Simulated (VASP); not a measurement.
# Mg32O31 (a cell with a defect) in VASP: relaxation of the atoms with PBEsol

Aim: the relaxation of the atoms of Mg32O31 (a cell with a defect) with PBEsol.

Program: VASP 6.6.1. These are calculated values, not measurements. Logs are shortened: lines on timing, memory, paths and dates and some standing lists are left out, and cuts for length are marked.

## (1) The cell of the first run

The cell holds a defect, 63 atoms: a = 8.794 Å, b = 8.794 Å, c = 8.794 Å, α = 90.00°, β = 90.00°, γ = 90.00°.

## (2) Relaxation of the atoms, PBEsol

INCAR

```
ALGO = Normal
EDIFF = 1E-7
EDIFFG = -0.03
ENCUT = 520
GGA = PS
IBRION = 2
ISIF = 2
ISMEAR = 0
LASPH = T
LCHARG = F
LREAL = Auto
LWAVE = F
NELM = 100
NSW = 80
PREC = Accurate
SIGMA = 0.02
```

KPOINTS

```
k-points
0
Gamma
  1 1 1
```

POSCAR

```
Mg32O31
1.0
    8.7942000000      0.0000000000      0.0000000000
    0.0000000000      8.7942000000      0.0000000000
    0.0000000000      0.0000000000      8.7942000000
Mg O
32 31
Direct
    0.5000000000      0.0000000000      0.0000000000
    0.7500000000      0.2500000000      0.0000000000
    0.7500000000      0.0000000000      0.2500000000
    0.0000000000      0.0000000000      0.0000000000
    0.2500000000      0.2500000000      0.0000000000
    0.5000000000      0.5000000000      0.0000000000
    0.7500000000      0.7500000000      0.0000000000
    0.2500000000      0.0000000000      0.2500000000
    0.5000000000      0.2500000000      0.2500000000
    0.7500000000      0.5000000000      0.2500000000
    0.5000000000      0.0000000000      0.5000000000
    0.7500000000      0.2500000000      0.5000000000
    0.7500000000      0.0000000000      0.7500000000
    0.0000000000      0.5000000000      0.0000000000
    0.2500000000      0.7500000000      0.0000000000
    0.0000000000      0.2500000000      0.2500000000
    0.2500000000      0.5000000000      0.2500000000
    0.5000000000      0.7500000000      0.2500000000
    0.0000000000      0.0000000000      0.5000000000
    0.2500000000      0.2500000000      0.5000000000
    0.5000000000      0.5000000000      0.5000000000
    0.7500000000      0.7500000000      0.5000000000
    0.2500000000      0.0000000000      0.7500000000
    0.5000000000      0.2500000000      0.7500000000
    0.7500000000      0.5000000000      0.7500000000
    0.0000000000      0.7500000000      0.2500000000
    0.0000000000      0.5000000000      0.5000000000
    0.2500000000      0.7500000000      0.5000000000
    0.0000000000      0.2500000000      0.7500000000
    0.2500000000      0.5000000000      0.7500000000
    0.5000000000      0.7500000000      0.7500000000
    0.0000000000      0.7500000000      0.7500000000
    0.7500000000      0.2500000000      0.2500000000
    0.0000000000      0.5000000000      0.2500000000
    0.0000000000      0.2500000000      0.5000000000
    0.2500000000      0.2500000000      0.2500000000
    0.7500000000      0.7500000000      0.2500000000
    0.0000000000      0.0000000000      0.2500000000
    0.5000000000      0.2500000000      0.5000000000
    0.7500000000      0.5000000000      0.5000000000
    0.0000000000      0.7500000000      0.5000000000
    0.7500000000      0.2500000000      0.7500000000
    0.0000000000      0.5000000000      0.7500000000
    0.0000000000      0.2500000000      0.0000000000
    0.2500000000      0.7500000000      0.2500000000
    0.5000000000      0.0000000000      0.2500000000
    0.2500000000      0.5000000000      0.5000000000
    0.5000000000      0.7500000000      0.5000000000
    0.7500000000      0.0000000000      0.5000000000
    0.2500000000      0.2500000000      0.7500000000
    0.5000000000      0.5000000000      0.7500000000
    0.7500000000      0.7500000000      0.7500000000
    0.0000000000      0.0000000000      0.7500000000
    0.5000000000      0.2500000000      0.0000000000
    0.7500000000      0.5000000000      0.0000000000
    0.0000000000      0.7500000000      0.0000000000
    0.2500000000      0.0000000000      0.5000000000
    0.2500000000      0.7500000000      0.7500000000
    0.5000000000      0.0000000000      0.7500000000
    0.2500000000      0.5000000000      0.0000000000
    0.5000000000      0.7500000000      0.0000000000
    0.7500000000      0.0000000000      0.0000000000
    0.2500000000      0.0000000000      0.0000000000
```

Potentials or basis: VASP PAW PBE potentials, release 64 (Mg, O).

Launch:

```console
$ cat potpaw_PBE.64/Mg/POTCAR potpaw_PBE.64/O/POTCAR > POTCAR
$ mpirun -np 1 vasp_gam > vasp.out
```

OUTCAR:

```text
EDIFF = 1E-7
   EDIFFG = -0.03
   ENCUT = 520
   GGA = PS
   IBRION = 2
   ISIF = 2
   ISMEAR = 0
   LASPH = T
   LREAL = Auto
   NELM = 100
   NSW = 80
   PREC = Accurate

 ion  position               nearest neighbor table
   1  0.500  0.000  0.000-  46 2.20  54 2.20  59 2.20  61 2.20  62 2.20  63 2.20  13 3.11  15 3.11
                            18 3.11  23 3.11  24 3.11  31 3.11   2 3.11   3 3.11   5 3.11   7 3.11
   2  0.750  0.250  0.000-  33 2.20  42 2.20  44 2.20  54 2.20  55 2.20  62 2.20  13 3.11  14 3.11
                            16 3.11  24 3.11  25 3.11  29 3.11   1 3.11   3 3.11   4 3.11   6 3.11
   3  0.750  0.000  0.250-  33 2.20  37 2.20  38 2.20  46 2.20  49 2.20  62 2.20  12 3.11  16 3.11
                            18 3.11  19 3.11  22 3.11  26 3.11   1 3.11   2 3.11   4 3.11   7 3.11
   4  0.000  0.000  0.000-  38 2.20  44 2.20  53 2.20  56 2.20  62 2.20  63 2.20  15 3.11  16 3.11
                            23 3.11  26 3.11  29 3.11  32 3.11   2 3.11   3 3.11   5 3.11   7 3.11
   5  0.250  0.250  0.000-  36 2.20  44 2.20  50 2.20  54 2.20  60 2.20  63 2.20  16 3.11  17 3.11
                            23 3.11  24 3.11  29 3.11  30 3.11   1 3.11   4 3.11   6 3.11   8 3.11
   6  0.500  0.500  0.000-  51 2.20  54 2.20  55 2.20  60 2.20  61 2.20  15 3.11  17 3.11  18 3.11
                            24 3.11  25 3.11  30 3.11  31 3.11   2 3.11   5 3.11   7 3.11   9 3.11
   7  0.750  0.750  0.000-  37 2.20  52 2.20  55 2.20  56 2.20  61 2.20  62 2.20  14 3.11  18 3.11
                            25 3.11  26 3.11  31 3.11  32 3.11   1 3.11   3 3.11   4 3.11   6 3.11
   8  0.250  0.000  0.250-  36 2.20  38 2.20  45 2.20  46 2.20  57 2.20  63 2.20  16 3.11  18 3.11
                            19 3.11  20 3.11  26 3.11  28 3.11   1 3.11   4 3.11   5 3.11   9 3.11
   9  0.500  0.250  0.250-  33 2.20  36 2.20  39 2.20  46 2.20  54 2.20   8 3.11  10 3.11  11 3.11
[... 76 lines left out ...]
  62  0.750  0.000  0.000-   1 2.20   2 2.20   3 2.20   4 2.20   7 2.20  13 2.20
  63  0.250  0.000  0.000-   1 2.20   4 2.20   5 2.20   8 2.20  15 2.20  23 2.20

  LATTYP: Found a simple cubic cell.
 ALAT       =     8.7942000000

  Lattice vectors:

 A1 = (   8.7942000000,   0.0000000000,   0.0000000000)
 A2 = (   0.0000000000,   8.7942000000,   0.0000000000)
 A3 = (   0.0000000000,   0.0000000000,   8.7942000000)

Analysis of symmetry for initial positions (statically):
=====================================================================
 Subroutine PRICEL returns:
 Original cell was already a primitive cell.

 Routine SETGRP: Setting up the symmetry group for a
 simple cubic supercell.

 Subroutine GETGRP returns: Found 48 space group operations
 (whereof  8 operations were pure point group operations)
 out of a pool of 48 trial point group operations.

The static configuration has the point symmetry C_4v.
 The point group associated with its full space group is O_h .

Analysis of symmetry for dynamics (positions and initial velocities):
=====================================================================
 Subroutine PRICEL returns:
 Original cell was already a primitive cell.

 Routine SETGRP: Setting up the symmetry group for a
 simple cubic supercell.

 Subroutine GETGRP returns: Found 48 space group operations
 (whereof  8 operations were pure point group operations)
 out of a pool of 48 trial point group operations.

The dynamic configuration has the point symmetry C_4v.
 The point group associated with its full space group is O_h .

 Subroutine INISYM returns: Found 48 space group operations
 (whereof  8 operations are pure point group operations),
 and found     1 'primitive' translations

----------------------------------------------------------------------------------------

                                     Primitive cell

  volume of cell :     680.1254

  direct lattice vectors                    reciprocal lattice vectors
     8.794200000  0.000000000  0.000000000     0.113711310  0.000000000  0.000000000
     0.000000000  8.794200000  0.000000000     0.000000000  0.113711310  0.000000000
     0.000000000  0.000000000  8.794200000     0.000000000  0.000000000  0.113711310

  length of vectors
     8.794200000  8.794200000  8.794200000     0.113711310  0.113711310  0.113711310

  position of ions in fractional coordinates (direct lattice)
     0.500000000  0.000000000  0.000000000
     0.750000000  0.250000000  0.000000000
     0.750000000  0.000000000  0.250000000
     0.000000000  0.000000000  0.000000000
     0.250000000  0.250000000  0.000000000
     0.500000000  0.500000000  0.000000000
[... 144 lines left out ...]

 Subroutine IBZKPT returns following result:
 ===========================================

 Found      1 irreducible k-points:

 Following reciprocal coordinates:
            Coordinates               Weight
  0.000000  0.000000  0.000000      1.000000
   k-points           NKPTS =      1   k-points in BZ     NKDIM =      1   number of bands    NBANDS=    157
   number of dos      NEDOS =    301   number of ions     NIONS =     63
   total plane-waves  NPLWV = 343000
   dimension x,y,z NGX =    70 NGY =   70 NGZ =   70
   dimension x,y,z NGXF=   140 NGYF=  140 NGZF=  140
   ions per type =              32  31
   NGX,Y,Z   is equivalent  to a cutoff of  13.23, 13.23, 13.23 a.u.
   NGXF,Y,Z  is equivalent  to a cutoff of  26.47, 26.47, 26.47 a.u.
 SYSTEM =  unknown system
   PREC   = accura    normal or accurate (medium, high low for compatibility)
   ISTART =      0    job   : 0-new  1-cont  2-samecut
   ICHARG =      2    charge: 1-file 2-atom 10-const
   ISPIN  =      1    spin polarized calculation?
   LNONCOLLINEAR =      F non collinear calculations
   LSORBIT =      F    spin-orbit coupling
   LASPH  =      T    aspherical Exc in radial PAW
   ENCUT  =  520.0 eV  38.22 Ry    6.18 a.u.  16.35 16.35 16.35*2*pi/ulx,y,z
   NELM   =    100;   NELMIN=  2; NELMDL= -5     # of ELM steps
   EDIFF  = 0.1E-06   stopping-criterion for ELM
   LREAL  =      T    real-space projection
   EDIFFG = -.3E-01   stopping-criterion for IOM
   NSW    =     80    number of steps for IOM
   IBRION =      2    ionic relax: 0-MD 1-quasi-New 2-CG
   NFREE  =      1    steps in history (QN), initial steepest desc. (CG)
   ISIF   =      2    stress and relaxation
   ISYM   =      2    0-nonsym 1-usesym 2-fastsym
   POTIM  = 0.5000    time-step for ionic-motion
   TEBEG  =    0.0;   TEEND  =   0.0 temperature during run
   PSTRESS=    0.0 pullay stress
   NELECT =     250.0000    total number of electrons
   NUPDOWN=      -1.0000    fix difference up-down
   EMIN   =  10.00;   EMAX   =-10.00  energy-range for DOS
   EFERMI =   0.00;   METHOD = LEGACY
   ISMEAR =     0;   SIGMA  =   0.02  broadening in eV -4-tet -1-fermi 0-gaus
   EFERMI_NEDOS =   21; number of points for ismear=-14 and -15
   IALGO  =     38    algorithm
   IMIX   =      4    mixing-type and parameters
     AMIX     =   0.40;   BMIX     =  1.00
     AMIX_MAG =   1.60;   BMIX_MAG =  1.00
  volume/ion in A,a.u.               =      10.80        72.85
  Fermi-wavevector in a.u.,A,eV,Ry     =   1.172713  2.216107 18.711499  1.375256
  Thomas-Fermi vector in A             =   2.309138
   LORBIT       =      0    0 simple, 1 ext, 2 COOP (PROOUT), +10 PAW based schemes
   GGA     = PS    functional components
   LHFCALC =     F    Hartree Fock is set to
   AEXX    =    0.0000 exact exchange contribution
   IVDW    =     0    specifies the selected vdW correction
   LEPSILON=     F    determine dielectric tensor
   LRPA    =     F    only Hartree local field effects (RPA)
 conjugate gradient relaxation of ions
 non-spin polarized calculation
 Gauss-broadening in eV      SIGMA  =   0.02
  energy-cutoff  :      520.00
  volume of cell :      680.13
 maximum number of plane-waves:      9163
 NGX is ok and might be reduce to    70

--------------------------------------- Ionic step        1  -------------------------------------------

 number of electron     250.0000088 magnetization

 Free energy of the ion-electron system (eV)
  ---------------------------------------------------
  ext. energy  EPLUGINS =         0.00000000
  ---------------------------------------------------
  free energy    TOTEN  =      -384.07251972 eV

  energy without entropy =     -384.07251972  energy(sigma->0) =     -384.07251972

------------------------ aborting loop because EDIFF is reached ----------------------------------------

  FORCE on cell =-STRESS in cart. coord.  units (eV):
  Direction    XX          YY          ZZ          XY          YZ          ZX
  --------------------------------------------------------------------------------------
  -------------------------------------------------------------------------------------
  Total      -63.5149046    -63.5149046    -63.5149046     -0.0000000     -0.0000000      0.0000000
  in kB     -149.6226070   -149.6226070   -149.6226070     -0.0000000     -0.0000000      0.0000000
  external PRESSURE =    -149.6226070 kB  Pullay stress =       0.0000000 kB
[... 472 lines left out ...]
--------------------------------------- Ionic step        6  -------------------------------------------

 number of electron     250.0000085 magnetization

 Free energy of the ion-electron system (eV)
  ---------------------------------------------------
  ext. energy  EPLUGINS =         0.00000000
  ---------------------------------------------------
  free energy    TOTEN  =      -384.26447100 eV

  energy without entropy =     -384.26447100  energy(sigma->0) =     -384.26447100

 E-fermi :   4.3116     XC(G=0): -10.6403

 val. band max:        4.2096238359   @ k =   0.0000   0.0000   0.0000
 cond. band min:       6.2704277925   @ k =   0.0000   0.0000   0.0000
 fundamental gap:      2.0608039566
 Fermi energy:         4.3116095635

 k-point     1 :       0.0000    0.0000    0.0000
  band No.  band energies     occupation
      1     -14.4812      2.00000
      2     -13.9569      2.00000
      3     -13.9569      2.00000
      4     -13.8796      2.00000
      5     -13.8796      2.00000
      6     -13.8796      2.00000
[... 129 lines left out ...]
    136       9.4737      0.00000
    137       9.4737      0.00000
 [bands above 137 left out]

------------------------ aborting loop because EDIFF is reached ----------------------------------------

  FORCE on cell =-STRESS in cart. coord.  units (eV):
  Direction    XX          YY          ZZ          XY          YZ          ZX
  --------------------------------------------------------------------------------------
  -------------------------------------------------------------------------------------
  Total      -61.2573994    -61.2573994    -61.2573994      0.0000000      0.0000000     -0.0000000
  in kB     -144.3045827   -144.3045827   -144.3045827      0.0000000      0.0000000     -0.0000000
  external PRESSURE =    -144.3045827 kB  Pullay stress =       0.0000000 kB
[... 78 lines left out ...]
  FREE ENERGIE OF THE ION-ELECTRON SYSTEM (eV)
  ---------------------------------------------------
  free  energy   TOTEN  =      -384.2644709959 eV

  energy  without entropy=     -384.2644709959  energy(sigma->0) =     -384.26447100

 reached required accuracy - stopping structural energy minimisation
```

Wall time 43 min (1 thread of Intel Xeon 8259CL, shared host); peak memory 0.77 GiB.

Results:

| Item | Value |
| --- | --- |
| Free energy | -384.2645 eV |
| Energy gained by relaxing | 3.0 meV/atom |
| Ionic steps | 6 |
| Pressure after relaxing | -14.4 GPa |
| Largest force after relaxing | 0.019 eV/Å |
| Band gap on the k mesh | 2.06 eV |

Forces in eV/Å, atoms in the order of the input:
```
Mg   0.000  0.000 -0.010
Mg   0.011 -0.011 -0.011
Mg   0.010  0.000  0.000
Mg   0.000  0.000 -0.013
Mg  -0.011 -0.011 -0.011
Mg   0.000  0.000  0.003
Mg   0.011  0.011 -0.011
Mg  -0.010  0.000  0.000
Mg   0.000  0.003  0.000
Mg  -0.003  0.000  0.000
Mg   0.000  0.000  0.010
Mg   0.011 -0.011  0.011
Mg   0.013  0.000  0.000
Mg   0.000  0.000 -0.010
Mg  -0.011  0.011 -0.011
Mg   0.000 -0.010  0.000
Mg   0.003  0.000  0.000
Mg   0.000 -0.003  0.000
Mg   0.000  0.000  0.013
Mg  -0.011 -0.011  0.011
Mg   0.000  0.000 -0.003
Mg   0.011  0.011  0.011
Mg  -0.013  0.000  0.000
Mg   0.000 -0.010  0.000
Mg   0.010  0.000  0.000
Mg   0.000  0.010  0.000
Mg   0.000  0.000  0.010
Mg  -0.011  0.011  0.011
Mg   0.000 -0.013  0.000
Mg  -0.010  0.000  0.000
Mg   0.000  0.010  0.000
Mg   0.000  0.013  0.000
O    0.002 -0.002  0.000
O    0.000  0.000  0.000
O    0.000 -0.012  0.012
O   -0.002 -0.002  0.000
O    0.002  0.002  0.000
O    0.000  0.000  0.000
O    0.000 -0.002  0.002
O    0.002  0.000  0.002
O    0.000  0.012  0.012
O    0.012 -0.012  0.000
O    0.000  0.000  0.000
O    0.000 -0.012 -0.012
O   -0.002  0.002  0.000
O    0.000  0.000  0.000
O   -0.002  0.000  0.002
O    0.000  0.002  0.002
O    0.012  0.000  0.012
O   -0.012 -0.012  0.000
O    0.000  0.000  0.000
O    0.012  0.012  0.000
O    0.000  0.000  0.000
O    0.000 -0.002 -0.002
O    0.002  0.000 -0.002
O    0.000  0.012 -0.012
O   -0.012  0.000  0.012
O   -0.012  0.012  0.000
O    0.000  0.000  0.000
O   -0.002  0.000 -0.002
O    0.000  0.002 -0.002
O    0.012  0.000 -0.012
O   -0.012  0.000 -0.012
```

The path:
```tsv
step	energy change (eV)	largest force (eV/Å)	pressure (GPa)
1	0.0000	0.7431	-14.96
2	-0.1263	0.3636	-14.75
3	-0.1618	0.1478	-14.51
4	-0.1815	0.0779	-14.48
5	-0.1876	0.1030	-14.44
6	-0.1920	0.0186	-14.43
```

Final structure:
```
Mg O
1.0
     8.79420    0.00000    0.00000
     0.00000    8.79420    0.00000
     0.00000    0.00000    8.79420
Mg O
32 31
Cartesian
  4.3971 8.7942 8.7752
  6.5931 2.2011 0.0025
  6.6146 8.7942 2.1986
  0.0000 8.7942 8.7911
  2.2011 2.2011 0.0025
  4.3971 4.3971 8.7074
  6.5931 6.5931 0.0025
  2.1796 8.7942 2.1986
  4.3971 2.1117 2.1986
  6.6825 4.3971 2.1986
  4.3971 8.7942 4.4161
  6.5931 2.2011 4.3946
  6.5987 8.7942 6.5957
  0.0000 4.3971 8.7752
  2.2011 6.5931 0.0025
  0.0000 2.1796 2.1986
  2.1117 4.3971 2.1986
  4.3971 6.6825 2.1986
  0.0000 8.7942 4.4002
  2.2011 2.2011 4.3946
  4.3971 4.3971 4.4839
  6.5931 6.5931 4.3946
  2.1955 8.7942 6.5957
  4.3971 2.1796 6.5957
  6.6146 4.3971 6.5957
  0.0000 6.6146 2.1986
  0.0000 4.3971 4.4161
  2.2011 6.5931 4.3946
  0.0000 2.1955 6.5957
  2.1796 4.3971 6.5957
  4.3971 6.6146 6.5957
  0.0000 6.5987 6.5957
  6.5974 2.1968 2.1986
  0.0000 4.3971 2.1986
  0.0000 2.2021 4.3935
  2.1968 2.1968 2.1986
  6.5974 6.5974 2.1986
  0.0000 8.7942 2.1986
  4.3971 2.1968 4.3989
  6.5974 4.3971 4.3989
  0.0000 6.5921 4.3935
  6.5921 2.2021 6.5957
  0.0000 4.3971 6.5957
  0.0000 2.2021 0.0036
  2.1968 6.5974 2.1986
  4.3971 8.7942 2.1986
  2.1968 4.3971 4.3989
  4.3971 6.5974 4.3989
  6.5921 8.7942 4.3935
  2.2021 2.2021 6.5957
  4.3971 4.3971 6.5957
  6.5921 6.5921 6.5957
  0.0000 8.7942 6.5957
  4.3971 2.1968 8.7924
  6.5974 4.3971 8.7924
  0.0000 6.5921 0.0036
  2.2021 8.7942 4.3935
  2.2021 6.5921 6.5957
  4.3971 8.7942 6.5957
  2.1968 4.3971 8.7924
  4.3971 6.5974 8.7924
  6.5921 8.7942 0.0036
  2.2021 8.7942 0.0036
```

Levels at points of the mesh, in eV from the valence-band top:
```csv
k point,band 122,band 123,band 124,band 125,band 126,band 127,band 128,band 129
"(0.00, 0.00, 0.00)",-2.16,-2.16,-2.16,0.00,2.06,3.83,3.83,3.83
```

Caveat: the k points lie up to 0.71 Å⁻¹ apart; the PAW data sets were made with another functional, which shifts forces and pressure a little.
